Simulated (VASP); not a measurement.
# ScSi2 (P6/mmm) in VASP: further runs, part 2 of 2

VASP 6.6.1. Earlier steps stand in the parts before.

## Step 4: Relaxation of cell and atoms, r2SCAN, target pressure 10 GPa, at which the enthalpy is minimised

POSCAR reads:

```
ScSi2
1.0
    3.6600000000      0.0000000000      0.0000000000
   -1.8300000000      3.1696529779      0.0000000000
    0.0000000000      0.0000000000      3.8700000000
Sc Si
1 2
Direct
    0.0000000000      0.0000000000      0.0000000000
    0.6666666667      0.3333333333      0.5000000000
    0.3333333333      0.6666666667      0.5000000000
```

INCAR.step1 reads:

```
SYSTEM = ScSi2
  ALGO = Normal
  EDIFF = 1E-4
  ENCUT = 600
  GGA = PE
  ISMEAR = -1
  LASPH = .True.
  LCHARG = .False.
  LREAL = .False.
  LWAVE = .True.
  NELM = 100
  PREC = Accurate
  SIGMA = 0.05
```

INCAR.step2 reads:

```
SYSTEM = ScSi2
  ALGO = Normal
  EDIFF = 1E-6
  EDIFFG = -0.01
  ENCUT = 600
  IBRION = 2
  ISIF = 3
  ISMEAR = -1
  ISTART = 1
  LASPH = .True.
  LCHARG = .False.
  LMIXTAU = .True.
  LREAL = .False.
  LWAVE = .False.
  METAGGA = R2SCAN
  NELM = 100
  NSW = 60
  PREC = Accurate
  PSTRESS = 100.0
  SIGMA = 0.05
```

KPOINTS reads:

```
k-points
0
Gamma
  8 8 7
  0 0 0
```

Potentials or basis: VASP PAW PBE potentials, release 64 (Sc_sv, Si).

Run with:

```console
$ cat potpaw_PBE.64/Sc_sv/POTCAR potpaw_PBE.64/Si/POTCAR > POTCAR
$ cp INCAR.step1 INCAR
$ mpirun -np 1 vasp_std > vasp.out
$ cp INCAR.step2 INCAR
$ mpirun -np 1 vasp_std > vasp.out
```

OUTCAR:

```text
SYSTEM = ScSi2
   EDIFF = 1E-6
   EDIFFG = -0.01
   ENCUT = 600
   IBRION = 2
   ISIF = 3
   ISMEAR = -1
   ISTART = 1
   LASPH = .True.
   LREAL = .False.
   METAGGA = R2SCAN
   NELM = 100
   NSW = 60
   PREC = Accurate
   PSTRESS = 100.0

 ion  position               nearest neighbor table
   1  0.000  0.000  0.000-   2 2.87   3 2.87   2 2.87   3 2.87   2 2.87   2 2.87   3 2.87   3 2.87
                             2 2.87   2 2.87   3 2.87   3 2.87
   2  0.667  0.333  0.500-   3 2.11   3 2.11   3 2.11   1 2.87   1 2.87   1 2.87   1 2.87   1 2.87
                             1 2.87
   3  0.333  0.667  0.500-   2 2.11   2 2.11   2 2.11   1 2.87   1 2.87   1 2.87   1 2.87   1 2.87
                             1 2.87

  LATTYP: Found a hexagonal cell.
 ALAT       =     3.6600000000
 C/A-ratio  =     1.0573770492

  Lattice vectors:

 A1 = (   3.6600000000,   0.0000000000,   0.0000000000)
 A2 = (  -1.8300000000,   3.1696529779,   0.0000000000)
 A3 = (   0.0000000000,   0.0000000000,   3.8700000000)

Analysis of symmetry for initial positions (statically):
=====================================================================
 Subroutine PRICEL returns:
 Original cell was already a primitive cell.

 Routine SETGRP: Setting up the symmetry group for a
 hexagonal supercell.

 Subroutine GETGRP returns: Found 24 space group operations
 (whereof 24 operations were pure point group operations)
 out of a pool of 24 trial point group operations.

The static configuration has the point symmetry D_6h.

Analysis of symmetry for dynamics (positions and initial velocities):
=====================================================================
 Subroutine PRICEL returns:
 Original cell was already a primitive cell.

 Routine SETGRP: Setting up the symmetry group for a
 hexagonal supercell.

 Subroutine GETGRP returns: Found 24 space group operations
 (whereof 24 operations were pure point group operations)
 out of a pool of 24 trial point group operations.

The dynamic configuration has the point symmetry D_6h.

 Subroutine INISYM returns: Found 24 space group operations
 (whereof 24 operations are pure point group operations),
 and found     1 'primitive' translations

----------------------------------------------------------------------------------------

                                     Primitive cell

  volume of cell :      44.8956

  direct lattice vectors                    reciprocal lattice vectors
     3.660000000  0.000000000  0.000000000     0.273224044  0.157745975  0.000000000
    -1.830000000  3.169652978  0.000000000     0.000000000  0.315491950  0.000000000
     0.000000000  0.000000000  3.870000000     0.000000000  0.000000000  0.258397933

  length of vectors
     3.660000000  3.660000000  3.870000000     0.315491950  0.315491950  0.258397933

  position of ions in fractional coordinates (direct lattice)
     0.000000000  0.000000000  0.000000000
     0.666666667  0.333333333  0.500000000
     0.333333333  0.666666667  0.500000000

  ion indices of the primitive-cell ions
   primitive index   ion index
                 1           1
                 2           2
                 3           3

[... 59 lines left out ...]
   NGX,Y,Z   is equivalent  to a cutoff of  13.63, 13.63, 13.75 a.u.
   NGXF,Y,Z  is equivalent  to a cutoff of  27.25, 27.25, 27.49 a.u.
 SYSTEM =  ScSi2
   PREC   = accura    normal or accurate (medium, high low for compatibility)
   ISTART =      1    job   : 0-new  1-cont  2-samecut
   ICHARG =      0    charge: 1-file 2-atom 10-const
   ISPIN  =      1    spin polarized calculation?
   LNONCOLLINEAR =      F non collinear calculations
   LSORBIT =      F    spin-orbit coupling
   LASPH  =      T    aspherical Exc in radial PAW
   ENCUT  =  600.0 eV  44.10 Ry    6.64 a.u.   7.31  7.31  7.73*2*pi/ulx,y,z
   NELM   =    100;   NELMIN=  2; NELMDL=  0     # of ELM steps
   EDIFF  = 0.1E-05   stopping-criterion for ELM
   LREAL  =      F    real-space projection
   EDIFFG = -.1E-01   stopping-criterion for IOM
   NSW    =     60    number of steps for IOM
   IBRION =      2    ionic relax: 0-MD 1-quasi-New 2-CG
   NFREE  =      1    steps in history (QN), initial steepest desc. (CG)
   ISIF   =      3    stress and relaxation
   ISYM   =      2    0-nonsym 1-usesym 2-fastsym
   POTIM  = 0.5000    time-step for ionic-motion
   TEBEG  =    0.0;   TEEND  =   0.0 temperature during run
   PSTRESS=  100.0 pullay stress
   NELECT =      19.0000    total number of electrons
   NUPDOWN=      -1.0000    fix difference up-down
   EMIN   =  10.00;   EMAX   =-10.00  energy-range for DOS
   EFERMI =   0.00;   METHOD = LEGACY
   ISMEAR =    -1;   SIGMA  =   0.05  broadening in eV -4-tet -1-fermi 0-gaus
   EFERMI_NEDOS =   21; number of points for ismear=-14 and -15
   IALGO  =     38    algorithm
   IMIX   =      4    mixing-type and parameters
     AMIX     =   0.40;   BMIX     =  1.00
     AMIX_MAG =   1.60;   BMIX_MAG =  1.00
  volume/ion in A,a.u.               =      14.97       100.99
  Fermi-wavevector in a.u.,A,eV,Ry     =   1.229112  2.322685 20.554542  1.510716
  Thomas-Fermi vector in A             =   2.364012
   LORBIT       =      0    0 simple, 1 ext, 2 COOP (PROOUT), +10 PAW based schemes
   METAGGA = R2SCAN    functional components
   LHFCALC =     F    Hartree Fock is set to
   AEXX    =    0.0000 exact exchange contribution
   IVDW    =     0    specifies the selected vdW correction
   LEPSILON=     F    determine dielectric tensor
   LRPA    =     F    only Hartree local field effects (RPA)
 conjugate gradient relaxation of ions
 non-spin polarized calculation
  energy-cutoff  :      600.00
  volume of cell :       44.90
 maximum number of plane-waves:      1533
 NGX is ok and might be reduce to    30

--------------------------------------- Ionic step        1  -------------------------------------------

 number of electron      19.0000000 magnetization

 Free energy of the ion-electron system (eV)
  ---------------------------------------------------
  ext. energy  EPLUGINS =         0.00000000
  ---------------------------------------------------
  free energy    TOTEN  =       -29.24565181 eV

  energy without entropy =      -29.23260959  energy(sigma->0) =      -29.23913070

------------------------ aborting loop because EDIFF is reached ----------------------------------------

  FORCE on cell =-STRESS in cart. coord.  units (eV):
  Direction    XX          YY          ZZ          XY          YZ          ZX
  --------------------------------------------------------------------------------------
  -------------------------------------------------------------------------------------
  Total       10.2329340     10.2329340      0.3230144      0.0000000      0.0000000      0.0000000
  in kB      365.1800044    365.1800044     11.5273279      0.0000000      0.0000000      0.0000000
  external PRESSURE =     147.2957789 kB  Pullay stress =     100.0000000 kB
[... 299 lines left out ...]
--------------------------------------- Ionic step        9  -------------------------------------------

 number of electron      19.0000001 magnetization

 Free energy of the ion-electron system (eV)
  ---------------------------------------------------
  ext. energy  EPLUGINS =         0.00000000
  ---------------------------------------------------
  free energy    TOTEN  =       -29.88381315 eV

  energy without entropy =      -29.86268994  energy(sigma->0) =      -29.87325155

 E-fermi :   9.0114     XC(G=0): -11.8587

 val. band max:        8.9870476254   @ k =   0.2500   0.2500   0.1429
 cond. band min:       9.0161650199   @ k =   0.1250   0.1250   0.4286
 fundamental gap:      0.0291173945
 Fermi energy:         9.0114254491

 k-point     1 :       0.0000    0.0000    0.0000
  band No.  band energies     occupation
      1     -42.6690      2.00000
      2     -20.3952      2.00000
      3     -20.3952      2.00000
      4     -20.3166      2.00000
      5      -4.9855      2.00000
      6       4.7202      2.00000
      7       4.7202      2.00000
      8       7.2667      2.00000
      9       7.5637      2.00000
     10       8.0441      2.00000
     11       9.5089      0.00010
     12       9.5089      0.00010
     13      11.0122      0.00000
[... 354 lines left out ...]
  band No.  band energies     occupation
      1     -42.6580      2.00000
      2     -20.4447      2.00000
      3     -20.4039      2.00000
      4     -20.3980      2.00000
      5      -2.6586      2.00000
      6       0.5995      2.00000
      7       4.0297      2.00000
      8       4.5815      2.00000
      9       6.3885      2.00000
     10       8.4785      1.99995
     11      10.1258      0.00000
     12      11.7416      0.00000
     13      11.8394      0.00000

 [... further k-points ...]

------------------------ aborting loop because EDIFF is reached ----------------------------------------

  FORCE on cell =-STRESS in cart. coord.  units (eV):
  Direction    XX          YY          ZZ          XY          YZ          ZX
  --------------------------------------------------------------------------------------
  -------------------------------------------------------------------------------------
  Total        2.8886228      2.8886228      2.8584314      0.0000000     -0.0000000      0.0000000
  in kB      100.1040772    100.1040772     99.0578059      0.0000000     -0.0000000      0.0000000
  external PRESSURE =      -0.2446799 kB  Pullay stress =     100.0000000 kB
[... 22 lines left out ...]
  energy  without entropy=      -29.8626899432  energy(sigma->0) =      -29.87325155

  enthalpy is  TOTEN    =       -26.9981936442 eV   P V=        2.8856195092

 reached required accuracy - stopping structural energy minimisation
```

Run time: 6.3 min. Hardware: 1 thread of Intel Xeon 6975P-C (Granite Rapids), shared host; peak memory 0.21 GiB.

Results:

| Property | Result |
| --- | --- |
| Free energy | -29.8838 eV |
| Relaxed volume | 15.41 Å³/atom |
| Relaxed cell | a = 3.921 Å, b = 3.921 Å, c = 3.472 Å, α = 90.00°, β = 90.00°, γ = 120.00° |
| Space group after relaxing (to 0.1 Å) | P6/mmm (No. 191) |
| Energy change on relaxing (the run minimises the enthalpy) | -212.7 meV/atom |
| Ionic steps | 9 |
| Pressure after relaxing | 10.0 GPa |
| Band gap on the k mesh | zero (an odd number of electrons rules out a gap without spin polarisation) |

The path:
```
step  energy change (eV)  largest force (eV/Å)  pressure (GPa)  volume (Å³)
   1              0.0000                0.0000           24.73        44.90
   2             -0.6949                0.0000           -5.76        54.02
   3             -0.6935                0.0000            4.42        49.42
   4             -0.6849                0.0000            4.86        49.27
   5             -0.6608                0.0000            9.25        46.92
   6             -0.6096                0.0000           11.55        45.85
   7             -0.6053                0.0000           11.71        45.79
   8             -0.6501                0.0000            9.21        46.44
   9             -0.6382                0.0000            9.98        46.23
```

Final structure:
```
CELL_PARAMETERS angstrom
3.92143 0.00000 0.00000
-1.96071 3.39606 0.00000
0.00000 0.00000 3.47160
ATOMIC_POSITIONS crystal
Sc 0.00000 0.00000 0.00000
Si 0.66667 0.33333 0.50000
Si 0.33333 0.66667 0.50000
```

Levels at points of the mesh, in eV from the Fermi level:
| k point | band 5 | band 6 | band 7 | band 8 | band 9 | band 10 | band 11 | band 12 | band 13 |
| --- | --- | --- | --- | --- | --- | --- | --- | --- | --- |
| (0.00, 0.00, 0.00) | -14.00 | -4.29 | -4.29 | -1.74 | -1.45 | -0.97 | 0.50 | 0.50 | 2.00 |
| (0.50, 0.00, 0.00) | -11.34 | -10.16 | -4.97 | -3.21 | -1.84 | 1.38 | 1.87 | 1.98 | 2.26 |

Caveat: the cell is relaxed towards a set pressure, so the run minimises the enthalpy, not the energy; the PAW data sets were made with another functional, which shifts forces and pressure a little; an odd number of electrons without spin polarisation forces a metal; a magnetic or distorted state may lie lower.

## Step 5: Overview

| cell | gap on the mesh (eV) | pressure (GPa) |
| --- | --- | --- |
| relaxed to 2 GPa | none | 2.0 |
| relaxed to 5 GPa | none | 5.0 |
| relaxed to 10 GPa | none | 10.0 |

Alike in all rows: task relaxation of cell and atoms; level r2SCAN; potentials or basis VASP PAW PBE potentials, release 64 (Sc_sv, Si); no spin polarisation; k mesh 8 × 8 × 7; cutoff (eV) 600; smearing fermi-dirac 0.05 eV.

Caveats: the cell is relaxed towards a set pressure, so the run minimises the enthalpy, not the energy; the PAW data sets were made with another functional, which shifts forces and pressure a little; an odd number of electrons without spin polarisation forces a metal; a magnetic or distorted state may lie lower.

Total energies depend on the potentials used, so only differences within one code and one set of settings carry meaning.

The gap in the log of VASP goes by the Fermi energy; the results here count the filled bands.